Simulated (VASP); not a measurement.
Input of a VASP 6.6.1 run:

INCAR

```
  PREC = Accurate
  ENCUT = 520
  EDIFF = 1E-7
  ISMEAR = 0
  SIGMA = 0.1
  LREAL = F
  LASPH = T
  NELM = 60
  ALGO = Fast
  ISIF = 2
  LWAVE = F
  LCHARG = F
  LDIPOL = T
  IDIPOL = 3
  DIPOL = 0.5 0.5 0.483
  GGA = PS
  IBRION = 2
  NSW = 90
  EDIFFG = -0.03
  KPAR = 4
```

Contents of KPOINTS:

```
Automatic mesh
0
Gamma
  10 10 1
```

File POSCAR:

```
Al3HRu4
1.0
    2.9764078218      0.0000000000      0.0000000000
    0.0000000000      2.9764078218      0.0000000000
    0.0000000000      0.0000000000     27.9292234653
Ru Al H
4 3 1
Selective dynamics
Direct
    0.5000000000      0.5000000000      0.3043407207  F F F
    0.5000000000      0.5000000000      0.4109103798  F F F
    0.5000000000      0.5000000000      0.5161545893  T T T
    0.5000000000      0.5000000000      0.6191409097  T T T
    0.0000000000      0.0000000000      0.3576255503  F F F
    0.0000000000      0.0000000000      0.4633640873  T T T
    0.0000000000      0.0000000000      0.5690027734  T T T
    0.0000000000      0.0000000000      0.6234374846  T T T
```

Potentials or basis: VASP PAW PBE potentials, release 64 (Ru_pv, Al, H).

Command:

```sh
$ cat potpaw_PBE.64/Ru_pv/POTCAR potpaw_PBE.64/Al/POTCAR potpaw_PBE.64/H/POTCAR > POTCAR
$ mpirun -np 4 vasp_std > vasp.out
```

Problem. Predict the band gap on the k mesh.

Solution. Zero (bands 33 and 34 overlap by 2.08 eV).

Problem. What does it give for the energy gained by relaxing?

Solution. 68.9 meV/atom.

The path:
```csv
step,energy change (eV),largest force on free atoms (eV/Å),pressure (GPa)
1,0.0000,3.6134,-1.37
2,-0.4531,0.8546,-2.11
3,-0.4562,0.6992,-2.10
4,-0.5025,0.4887,-2.16
5,-0.5203,0.3307,-2.17
6,-0.5312,0.1779,-2.23
7,-0.5335,0.1591,-2.26
8,-0.5367,0.1162,-2.35
9,-0.5420,0.1900,-2.62
10,-0.5452,0.1250,-2.70
11,-0.5494,0.1063,-2.90
12,-0.5508,0.0392,-3.02
13,-0.5510,0.0198,-3.10
```

Caveat: the PAW data sets were made with another functional, which shifts forces and pressure a little.

The PBEsol relaxation behind this (8 atoms in its input) took 27 min of wall time on 4 MPI ranks of virtual AMD Turin. The host was shared with other jobs.
